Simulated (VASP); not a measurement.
# IrRh2 (P-6m2) in VASP: a series of runs

The runs below take IrRh2 through single point, with PBE.

All numbers are computed with VASP 6.6.1; they aren't measurements. Logs are shortened: lines on timing, memory, paths and dates and some standing lists are left out, and cuts for length are marked.

### Step 1. The cell of the first run

It takes space group P-6m2 (No. 187, hexagonal). The conventional cell has a = 2.731 Å, b = 2.731 Å, c = 13.226 Å, α = 90.00°, β = 90.00°, γ = 120.00°. Within 3.6 Å of Ir (site symmetry 3m) lie 6 Rh at 2.70 to 2.72 Å and 6 Ir at 2.73 Å. Within 3.6 Å of Rh (site symmetry -6m2) lie 12 Rh at 2.71 to 2.73 Å. Within 3.6 Å of Rh (site symmetry 3m) lie 3 Ir at 2.70 Å and 9 Rh at 2.71 to 2.73 Å. Within 3.6 Å of Rh (site symmetry -6m2) lie 6 Ir at 2.72 Å and 6 Rh at 2.73 Å.

### Step 2. Single point, PBE

File INCAR:

```
PREC = Accurate ; ENCUT = 520
EDIFF = 1E-6 ; ISMEAR = 0
SIGMA = 0.1 ; LREAL = F
LASPH = T ; NELM = 60
ALGO = Normal ; ISIF = 2
LWAVE = F ; LCHARG = F
GGA = PE ; NBANDS = 48
```

File KPOINTS:

```
Automatic mesh
0
Gamma
  6 6 2
```

File POSCAR:

```
IrRh2
1.0
    2.7314326000      0.0000000000      0.0000000000
   -1.3657163000      2.3654901000      0.0000000000
    0.0000000000      0.0000000000     13.2257067000
Ir Rh
2 4
Direct
    0.6666667000      0.3333333000      0.3327050000
    0.6666667000      0.3333333000      0.6672950000
    0.6666667000      0.3333333000      0.0000000000
    0.3333333000      0.6666667000      0.8331830000
    0.3333333000      0.6666667000      0.1668170000
    0.3333333000      0.6666667000      0.5000000000
```

Potentials or basis: VASP PAW PBE potentials, release 64 (Ir, Rh_pv).

The run is started by

```console
cat potpaw_PBE.64/Ir/POTCAR potpaw_PBE.64/Rh_pv/POTCAR > POTCAR
mpirun -np 1 vasp_std > vasp.out
```

OUTCAR:

```text
PREC = Accurate
   ENCUT = 520
   EDIFF = 1E-6
   ISMEAR = 0
   LREAL = F
   LASPH = T
   NELM = 60
   ISIF = 2
   GGA = PE

 ion  position               nearest neighbor table
   1  0.667  0.333  0.333-   5 2.70   5 2.70   5 2.70   6 2.72   6 2.72   6 2.72
   2  0.667  0.333  0.667-   4 2.70   4 2.70   4 2.70   6 2.72   6 2.72   6 2.72
   3  0.667  0.333  0.000-   4 2.71   5 2.71   4 2.71   5 2.71   4 2.71   5 2.71
   4  0.333  0.667  0.833-   2 2.70   2 2.70   2 2.70   3 2.71   3 2.71   3 2.71
   5  0.333  0.667  0.167-   1 2.70   1 2.70   1 2.70   3 2.71   3 2.71   3 2.71
   6  0.333  0.667  0.500-   1 2.72   2 2.72   1 2.72   2 2.72   1 2.72   2 2.72

  LATTYP: Found a hexagonal cell.
 ALAT       =     2.7314326000
 C/A-ratio  =     4.8420402905

  Lattice vectors:

 A1 = (   2.7314326000,   0.0000000000,   0.0000000000)
 A2 = (  -1.3657163000,   2.3654901000,   0.0000000000)
 A3 = (   0.0000000000,   0.0000000000,  13.2257067000)

Analysis of symmetry for initial positions (statically):
=====================================================================
 Subroutine PRICEL returns:
 Original cell was already a primitive cell.

 Routine SETGRP: Setting up the symmetry group for a
 hexagonal supercell.

 Subroutine GETGRP returns: Found 12 space group operations
 (whereof 12 operations were pure point group operations)
 out of a pool of 24 trial point group operations.

The static configuration has the point symmetry D_3h.

Analysis of symmetry for dynamics (positions and initial velocities):
=====================================================================
 Subroutine PRICEL returns:
 Original cell was already a primitive cell.

 Routine SETGRP: Setting up the symmetry group for a
 hexagonal supercell.

 Subroutine GETGRP returns: Found 12 space group operations
 (whereof 12 operations were pure point group operations)
 out of a pool of 24 trial point group operations.

The dynamic configuration has the point symmetry D_3h.

 Subroutine INISYM returns: Found 12 space group operations
 (whereof 12 operations are pure point group operations),
 and found     1 'primitive' translations

----------------------------------------------------------------------------------------

                                     Primitive cell

  volume of cell :      85.4536

  direct lattice vectors                    reciprocal lattice vectors
[... 86 lines left out ...]
   EDIFFG = 0.1E-04   stopping-criterion for IOM
   NSW    =      0    number of steps for IOM
   IBRION =     -1    ionic relax: 0-MD 1-quasi-New 2-CG
   NFREE  =      0    steps in history (QN), initial steepest desc. (CG)
   ISIF   =      2    stress and relaxation
   ISYM   =      2    0-nonsym 1-usesym 2-fastsym
   POTIM  = 0.5000    time-step for ionic-motion
   TEBEG  =    0.0;   TEEND  =   0.0 temperature during run
   PSTRESS=    0.0 pullay stress
   NELECT =      78.0000    total number of electrons
   NUPDOWN=      -1.0000    fix difference up-down
   EMIN   =  10.00;   EMAX   =-10.00  energy-range for DOS
   EFERMI =   0.00;   METHOD = LEGACY
   ISMEAR =     0;   SIGMA  =   0.10  broadening in eV -4-tet -1-fermi 0-gaus
   EFERMI_NEDOS =   21; number of points for ismear=-14 and -15
   IALGO  =     38    algorithm
   IMIX   =      4    mixing-type and parameters
     AMIX     =   0.40;   BMIX     =  1.00
     AMIX_MAG =   1.60;   BMIX_MAG =  1.00
  volume/ion in A,a.u.               =      14.24        96.11
  Fermi-wavevector in a.u.,A,eV,Ry     =   1.588045  3.000970 34.312364  2.521888
  Thomas-Fermi vector in A             =   2.687109
   LORBIT       =      0    0 simple, 1 ext, 2 COOP (PROOUT), +10 PAW based schemes
   GGA     = PE    functional components
   LHFCALC =     F    Hartree Fock is set to
   AEXX    =    0.0000 exact exchange contribution
   IVDW    =     0    specifies the selected vdW correction
   LEPSILON=     F    determine dielectric tensor
   LRPA    =     F    only Hartree local field effects (RPA)
 non-spin polarized calculation
 Gauss-broadening in eV      SIGMA  =   0.10
  energy-cutoff  :      520.00
  volume of cell :       85.45
 maximum number of plane-waves:      2340
   NGX = 11   NGY = 11   NGZ = 49

 number of electron      78.0000021 magnetization

 Free energy of the ion-electron system (eV)
  ---------------------------------------------------
  ext. energy  EPLUGINS =         0.00000000
  ---------------------------------------------------
  free energy    TOTEN  =       -46.44843399 eV

  energy without entropy =      -46.38755611  energy(sigma->0) =      -46.41799505

 E-fermi :  10.9172     XC(G=0): -13.8573

 val. band max:       10.8792433479   @ k =   0.3333  -0.0000   0.5000
 cond. band min:      10.9172871529   @ k =   0.3333   0.1667   0.0000
 fundamental gap:      0.0380438051
 Fermi energy:        10.9172355604

 k-point     1 :       0.0000    0.0000    0.0000
  band No.  band energies     occupation
      1     -36.0610      2.00000
      2     -35.9583      2.00000
      3     -35.9087      2.00000
      4     -35.5611      2.00000
      5     -35.5611      2.00000
      6     -35.5532      2.00000
[... 703 lines left out ...]
     47      17.7101      0.00000
     48      17.7212      0.00000

------------------------ aborting loop because EDIFF is reached ----------------------------------------

  FORCE on cell =-STRESS in cart. coord.  units (eV):
  Direction    XX          YY          ZZ          XY          YZ          ZX
  --------------------------------------------------------------------------------------
  -------------------------------------------------------------------------------------
  Total        1.4964485      1.4964486     -1.9736138      0.0000000      0.0000000     -0.0000000
  in kB       28.0570389     28.0570408    -37.0034518      0.0000000      0.0000000     -0.0000000
  external PRESSURE =       6.3702093 kB  Pullay stress =       0.0000000 kB

 VOLUME and BASIS-vectors are now :
 -----------------------------------------------------------------------------
  energy-cutoff  :      520.00
  volume of cell :       85.45
      direct lattice vectors                 reciprocal lattice vectors
     2.731432600  0.000000000  0.000000000     0.366108247  0.211372688  0.000000000
    -1.365716300  2.365490100  0.000000000     0.000000000  0.422745375  0.000000000
     0.000000000  0.000000000 13.225706700     0.000000000  0.000000000  0.075610326

 POSITION                                       TOTAL-FORCE (eV/Angst)
 -----------------------------------------------------------------------------------
      1.36572      0.78850      4.40026         0.000000     -0.000000     -0.036404
      1.36572      0.78850      8.82545         0.000000     -0.000000      0.036404
      1.36572      0.78850      0.00000         0.000000     -0.000000     -0.000000
     -0.00000      1.57699     11.01943        -0.000000      0.000000     -0.019793
     -0.00000      1.57699      2.20627        -0.000000      0.000000      0.019793
     -0.00000      1.57699      6.61285         0.000000     -0.000000     -0.000000
 -----------------------------------------------------------------------------------
    total drift:                                0.000268     -0.000154      0.000000

  FREE ENERGIE OF THE ION-ELECTRON SYSTEM (eV)
  ---------------------------------------------------
  free  energy   TOTEN  =       -46.4484339907 eV

  energy  without entropy=      -46.3875561087  energy(sigma->0) =      -46.41799505
```

OSZICAR:

```text
N       E                     dE             d eps       ncg     rms          rms(c)
DAV:   1     0.102747753718E+04    0.10275E+04   -0.44896E+04  1368   0.182E+03
DAV:   2    -0.345360336575E+01   -0.10309E+04   -0.99317E+03  1416   0.579E+02
DAV:   3    -0.490184232682E+02   -0.45565E+02   -0.42141E+02  1512   0.131E+02
DAV:   4    -0.501698107570E+02   -0.11514E+01   -0.11452E+01  1448   0.222E+01
DAV:   5    -0.502034382907E+02   -0.33628E-01   -0.33621E-01  1688   0.361E+00    0.281E+01
DAV:   6    -0.676127760833E+02   -0.17409E+02   -0.77350E+01  1864   0.652E+01    0.485E+01
DAV:   7    -0.475200449198E+02    0.20093E+02   -0.38430E+01  1720   0.316E+01    0.129E+01
DAV:   8    -0.531581755268E+02   -0.56381E+01   -0.24204E+01  1760   0.454E+01    0.244E+01
DAV:   9    -0.470681843203E+02    0.60900E+01   -0.11810E+01  1552   0.239E+01    0.834E+00
DAV:  10    -0.465769353943E+02    0.49125E+00   -0.27866E+00  1808   0.112E+01    0.415E+00
DAV:  11    -0.465264055136E+02    0.50530E-01   -0.78599E-01  1456   0.591E+00    0.318E+00
DAV:  12    -0.464546595806E+02    0.71746E-01   -0.30688E-01  1544   0.312E+00    0.104E+00
DAV:  13    -0.464515692343E+02    0.30903E-02   -0.64821E-03  1376   0.513E-01    0.669E-01
DAV:  14    -0.464484629771E+02    0.31063E-02   -0.57528E-03  1816   0.533E-01    0.117E-01
DAV:  15    -0.464484456652E+02    0.17312E-04   -0.55313E-04  1456   0.162E-01    0.599E-02
DAV:  16    -0.464484394409E+02    0.62243E-05   -0.85724E-05  1512   0.805E-02    0.300E-02
DAV:  17    -0.464484340030E+02    0.54378E-05   -0.72667E-06  1392   0.222E-02    0.144E-02
DAV:  18    -0.464484339907E+02    0.12349E-07   -0.34838E-06   856   0.115E-02
   1 F= -.46448434E+02 E0= -.46417995E+02  d E =-.608779E-01
```

It took 39 s on 1 thread of Intel Xeon 6975P-C (Granite Rapids), shared host; peak memory 0.2 GiB.

Results:

- Free energy: -46.4484 eV
- Pressure: 0.6 GPa
- Largest force: 0.036 eV/Å
- Band gap on the k mesh: zero (bands 39 and 40 overlap by 2.26 eV)

Forces on the atoms (eV/Å):
```
Ir   0.000  0.000 -0.036
Ir   0.000  0.000  0.036
Rh   0.000  0.000  0.000
Rh   0.000  0.000 -0.020
Rh   0.000  0.000  0.020
Rh   0.000  0.000  0.000
```

Stress tensor (GPa, compression positive):
```
 2.81  0.00  0.00
 0.00  2.81  0.00
 0.00  0.00 -3.70
```

Caveat: the k points lie up to 0.44 Å⁻¹ apart, too coarse for converged energies and pressures of a metal; spin-orbit coupling is left out, which moves the levels of the heavy elements.

### Step 3. Single point, PBE, collinear spin, ferromagnetic start

File INCAR:

```
SYSTEM = IrRh2
PREC     = Accurate       ! precision mode
ENCUT    = 520            ! plane-wave cutoff, eV
EDIFF    = 1E-6           ! SCF threshold, eV
ISMEAR   = 0              ! smearing method
SIGMA    = 0.1            ! smearing width, eV
LREAL    = .False.        ! projectors in reciprocal space
LASPH    = .True.         ! aspherical terms in the spheres
NELM     = 150            ! most SCF steps
ALGO     = Normal         ! electronic algorithm
ISIF     = 2              ! what is computed and relaxed
LWAVE    = .False.        ! write WAVECAR
LCHARG   = .True.         ! write CHGCAR
ISPIN    = 2              ! spin polarisation
MAGMOM   = 1 1 1 1 1 1    ! initial moments
LORBIT   = 11             ! projections on sites
LMAXMIX  = 4              ! l up to which the mixer works
GGA      = PE             ! functional
LELF     = .True.         ! ELF
LVHAR    = .True.       
NBANDS   = 52             ! bands
```

File KPOINTS:

```
regular mesh
0
Gamma
  6 6 2
  0 0 0
```

POSCAR is that of step 2.

Potentials or basis: VASP PAW PBE potentials, release 64 (Ir, Rh_pv).

The run is started by

```console
cat potpaw_PBE.64/Ir/POTCAR potpaw_PBE.64/Rh_pv/POTCAR > POTCAR
mpirun -np 1 vasp_std > vasp.out
```

It took 2 min on 1 thread of Intel Xeon 6975P-C (Granite Rapids), shared host; peak memory 0.27 GiB.

It converged, with:

| Property | Result |
| --- | --- |
| Free energy | -46.4484 eV |
| Pressure | 0.6 GPa |
| Largest force | 0.036 eV/Å |
| Band gap on the k mesh | zero (filled and empty bands overlap) |
| Net moment | 0.00 μB per cell |
| Valence electrons inside the program's atomic spheres | Ir 8.28; Rh 13.73, 13.75, 13.77 (each value once) |

Forces on the atoms (eV/Å):
```
Ir   0.000  0.000 -0.036
Ir   0.000  0.000  0.036
Rh   0.000  0.000  0.000
Rh   0.000  0.000 -0.019
Rh   0.000  0.000  0.019
Rh   0.000  0.000  0.000
```

Stress tensor (GPa, compression positive):
```
 2.74  0.00  0.00
 0.00  2.74  0.00
 0.00  0.00 -3.76
```

Levels at points of the mesh, in eV from the Fermi level:
Spin up:
```tsv
k point	band 37	band 38	band 39	band 40	band 41	band 42	band 43	band 44
(0.00, 0.00, 0.00)	-1.92	-0.99	-0.99	-0.98	-0.98	0.02	0.02	0.17
(0.50, 0.00, 0.00)	0.69	0.70	0.77	0.80	1.27	1.27	1.28	1.42
(0.00, 0.00, 0.50)	-1.57	-1.57	-0.76	-0.47	-0.47	-0.45	-0.22	-0.22
(0.50, 0.00, 0.50)	0.54	0.58	0.61	0.77	1.27	1.28	2.14	2.44
```
Spin down:
| k point | band 37 | band 38 | band 39 | band 40 | band 41 | band 42 | band 43 | band 44 |
| --- | --- | --- | --- | --- | --- | --- | --- | --- |
| (0.00, 0.00, 0.00) | -1.92 | -0.99 | -0.99 | -0.98 | -0.98 | 0.02 | 0.02 | 0.17 |
| (0.50, 0.00, 0.00) | 0.69 | 0.70 | 0.77 | 0.80 | 1.27 | 1.27 | 1.28 | 1.42 |
| (0.00, 0.00, 0.50) | -1.57 | -1.57 | -0.76 | -0.47 | -0.47 | -0.45 | -0.22 | -0.22 |
| (0.50, 0.00, 0.50) | 0.54 | 0.58 | 0.61 | 0.77 | 1.27 | 1.28 | 2.14 | 2.44 |

Caveat: the k points lie up to 0.44 Å⁻¹ apart, too coarse for converged energies and pressures of a metal; spin-orbit coupling is left out, which moves the levels of the heavy elements.

### Step 4. Single point, PBE

File INCAR:

```
SYSTEM = IrRh2
  PREC = Accurate
  ENCUT = 520
  EDIFF = 1E-6
  ISMEAR = 0
  SIGMA = 0.1
  LREAL = .FALSE.
  LASPH = .TRUE.
  NELM = 60
  ALGO = Fast
  ISIF = 2
  LWAVE = .FALSE.
  LCHARG = .TRUE.
  GGA = PE
  LELF = .TRUE.
  LVHAR = .TRUE.
  NBANDS = 48
```

File KPOINTS:

```
regular mesh
0
G
  18 18 4
  0 0 0
```

File POSCAR:

```
IrRh2
1.0
    2.7314326460      0.0000000000      0.0000000000
   -1.3657163230      2.3654900602      0.0000000000
    0.0000000000      0.0000000000     13.2257067000
Ir Rh
2 4
Direct
    0.6666666667      0.3333333333      0.3327050000
    0.6666666667      0.3333333333      0.6672950000
    0.6666666667      0.3333333333      0.0000000000
    0.3333333333      0.6666666667      0.8331830000
    0.3333333333      0.6666666667      0.1668170000
    0.3333333333      0.6666666667      0.5000000000
```

The run is started by

```console
cat potpaw_PBE.64/Ir/POTCAR potpaw_PBE.64/Rh_pv/POTCAR > POTCAR
mpirun -np 1 vasp_std > vasp.out
```

Run time: 4.5 min. Hardware: 1 thread of Intel Xeon 6975P-C (Granite Rapids), shared host; peak memory 0.44 GiB.

The run converged. Its results:

```yaml
Free_energy: -46.5807 eV
Pressure: 0.2 GPa
Largest_force: 0.021 eV/Å
Band_gap_on_the_k_mesh: zero (bands 39 and 40 overlap by 2.23 eV)
```

Forces in eV/Å, atoms in the order of the input:
```
Ir   0.000  0.000  0.006
Ir   0.000  0.000 -0.006
Rh   0.000  0.000  0.000
Rh   0.000  0.000  0.021
Rh   0.000  0.000 -0.021
Rh   0.000  0.000  0.000
```

Levels at points of the mesh, in eV from the Fermi level:
```
           k point  band 35  band 36  band 37  band 38  band 39  band 40  band 41  band 42
(0.00, 0.00, 0.00)    -2.41    -2.00    -2.00    -1.07    -1.07    -1.07    -1.07    -0.07
(0.50, 0.00, 0.00)     0.42     0.46     0.60     0.60     0.62     0.71     1.13     1.13
(0.00, 0.00, 0.50)    -1.73    -1.73    -1.66    -1.66    -0.85    -0.56    -0.56    -0.54
(0.50, 0.00, 0.50)     0.16     0.22     0.43     0.46     0.51     0.62     1.13     1.14
```

Caveat: spin-orbit coupling is left out, which moves the levels of the heavy elements.

### Step 5. Summary

| spin | k mesh | gap on the mesh (eV) | pressure (GPa) | largest force (eV/Å) |
| --- | --- | --- | --- | --- |
| off | 6 × 6 × 2 | none | 0.6 | 0.04 |
| collinear, ferromagnetic start | 6 × 6 × 2 | none | 0.6 | 0.04 |
| off | 18 × 18 × 4 | none | 0.2 | 0.02 |

Alike in all rows: task single point; level PBE; potentials or basis VASP PAW PBE potentials, release 64 (Ir, Rh_pv); cell as given; cutoff (eV) 520; smearing gaussian 0.1 eV.

Caveats: some runs use coarse meshes; spin-orbit coupling is left out, which moves the levels of the heavy elements.

Absolute energies hang on the potentials; compare differences alone.

The gap in the log of VASP goes by the Fermi energy; the results here count the filled bands.